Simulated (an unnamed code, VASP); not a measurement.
GeSb4Te7: VASP beside the unnamed code

```
CELL_PARAMETERS angstrom
4.40681 0.00000 0.00000
-2.20340 3.81641 0.00000
0.00000 0.00000 25.06115
ATOMIC_POSITIONS crystal
Ge 0.00000 0.00000 0.50000
Sb 0.66667 0.33333 0.92130
Sb 0.33333 0.66667 0.35333
Sb 0.33333 0.66667 0.07870
Sb 0.66667 0.33333 0.64667
Te 0.33333 0.66667 0.85464
Te 0.66667 0.33333 0.14536
Te 0.00000 0.00000 0.71303
Te 0.66667 0.33333 0.43304
Te 0.33333 0.66667 0.56696
Te 0.00000 0.00000 0.00000
Te 0.00000 0.00000 0.28697
```

Change from the starting cell: equal strain along all axes, cell held, atoms relaxed: +2.0 %.

Alike in both runs: functional PBE; k mesh 12 × 12 × 2; occupations gaussian, width 0.02 eV; no spin polarisation.

The unnamed code relaxed the structure, and its values are those at the end. VASP's run is a single point on that final structure, the one shown.

|  | VASP | unnamed code |
| --- | --- | --- |
| version | VASP 6.6.1 | unnamed code |
| potentials or method | VASP PAW PBE potentials, release 64 (Ge_d, Sb, Te) | scalar-relativistic, plane waves, PAW |
| plane-wave cutoff (eV) | 500 | 420 |
| valence electrons in the cell | 76 | 186 |

```csv
,VASP,unnamed code,unnamed code less VASP
gap on the k mesh at the Fermi level (eV),0.42,0.43,+0.013
least direct gap on the mesh (eV),0.48,0.49,+0.009
pressure (GPa),-1.1,-1.1,+0.02
rms of the force components (eV/Å),0.008,0.001,-0.0072
```

VASP's potentials hold 76 valence electrons a cell and the unnamed code's 186, so a difference there can come from the potentials and not from the codes. The unnamed code's warnings: stress scf threshold loose.

Spin-orbit coupling is off throughout.

How long it took:

- unnamed code: 199 s of wall time on 2 threads of a virtual AMD Turin (Zen 5), started by `dft run input.yaml --threads 2 --pin off --max-ram 5120MiB --backend cpu --events-out ev --progress --plain --runs-dir out`.

Each time is that of a single run on a host shared with other jobs, which can slow it. The unnamed code's time covers its whole relaxation, of 4 steps. The unnamed code was a development build. These times show the scale of the cost.
